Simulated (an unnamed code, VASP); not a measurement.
**One calculation of Si3N, two programs**

The input INCAR:

```
PREC = Accurate ; ENCUT = 1000
EDIFF = 1E-6 ; ISMEAR = 0
SIGMA = 0.05 ; LREAL = F
LASPH = T ; NELM = 120
ALGO = Normal ; ISIF = 2
LWAVE = F ; LCHARG = T
LDIPOL = T ; IDIPOL = 3
DIPOL = 0.5 0.5 0.361 ; GGA = PE
IVDW = 12 ; LELF = T
LVHAR = T ; LVACPOTAV = T
NBANDS = 27 ; GGA_COMPAT = F
NELMDL = -8
```

KPOINTS

```
regular mesh
0
Gamma
  9 9 1
```

POSCAR

```
Si3N
1.0
    3.8155170197      0.0000000000      0.0000000000
   -1.9077585099      3.3043346676      0.0000000000
    0.0000000000      0.0000000000     25.7913833664
Si N
6 2
Direct
    0.6666666667      0.3333333333      0.1550905565
    0.3333333333      0.6666666667      0.1859793801
    0.3333333333      0.6666666667      0.2774751471
    0.6666666667      0.3333333333      0.3070263804
    0.6666666667      0.3333333333      0.3997350368
    0.3333333333      0.6666666667      0.4261649408
    0.6666666667      0.8333333333      0.5463601221
    0.6666666667      0.8333333333      0.5890100252
```

Input for the unnamed code:

```yaml
crystal:
  lattice:
    - [3.8155170197, 0.0, 0.0]
    - [-1.9077585099, 3.3043346676, 0.0]
    - [0.0, 0.0, 25.7913833664]
  atoms:
    - { symbol: Si, position: [0.6666666667, 0.3333333333, 0.1550905565] }
    - { symbol: Si, position: [0.3333333333, 0.6666666667, 0.1859793801] }
    - { symbol: Si, position: [0.3333333333, 0.6666666667, 0.2774751471] }
    - { symbol: Si, position: [0.6666666667, 0.3333333333, 0.3070263804] }
    - { symbol: Si, position: [0.6666666667, 0.3333333333, 0.3997350368] }
    - { symbol: Si, position: [0.3333333333, 0.6666666667, 0.4261649408] }
    - { symbol: "N", position: [0.6666666667, 0.8333333333, 0.5463601221] }
    - { symbol: "N", position: [0.6666666667, 0.8333333333, 0.5890100252] }
basis:
  ecutwfc: 420
kpoints:
  mp_grid: { grid: [9, 9, 1] }
hamiltonian:
  xc: pbe
  pseudopotentials: { kind: paw, paw: { folder: soft_1 } }
  dispersion: d3bj
scf:
  occupations: { method: gaussian, width: 0.05 }
output:
  forces: true
  eigenvalues: true
efield:
  axis: 3
  dipole_correction: true
  ramp_width: 0.04
```

Alike in both runs: task single point; functional PBE; dispersion D3(BJ); k mesh 9 × 9 × 1; occupations gaussian, width 0.05 eV; no spin polarisation.

|  | VASP | unnamed code |
| --- | --- | --- |
| version | VASP 6.6.1 | unnamed code |
| potentials or method | VASP PAW PBE potentials, release 64 (Si, N_h) | scalar-relativistic, plane waves, PAW |
| plane-wave cutoff (eV) | 1000 | 420 |
| valence electrons in the cell | 34 | 34 |

|  | VASP | unnamed code | unnamed code less VASP |
| --- | --- | --- | --- |
| gap on the k mesh at the Fermi level (eV) | none | none | - |
| rms of the force components (eV/Å) | 0.214 | 0.200 | -0.0143 |
| work function, face that differs most (eV) | 4.78 | 4.78 | -0.003 |

Atom by atom the forces differ by 0.022 eV/Å (rms over components). A gap of «none» marks a metal or a gap that the smearing closes.

How long it took:

|  | unnamed code | VASP |
| --- | --- | --- |
| wall time | 22 s | not given |
| run on | 1 thread | 1 core |
| processor | Arm Neoverse V2 | Intel Xeon Platinum 8259CL (Skylake/Cascade Lake) |
| launch command | `dft run input.yaml --threads 1 --pin off --max-ram 3072MiB --backend cpu --events-out ev --progress --plain --runs-dir out` | `mpirun -np 1 vasp_std > vasp.out` |

Each time is that of a single run on a shared host, so it is rough. A run may also have computed things that aren't shown. The unnamed code was a development build. These times show the scale of the cost.
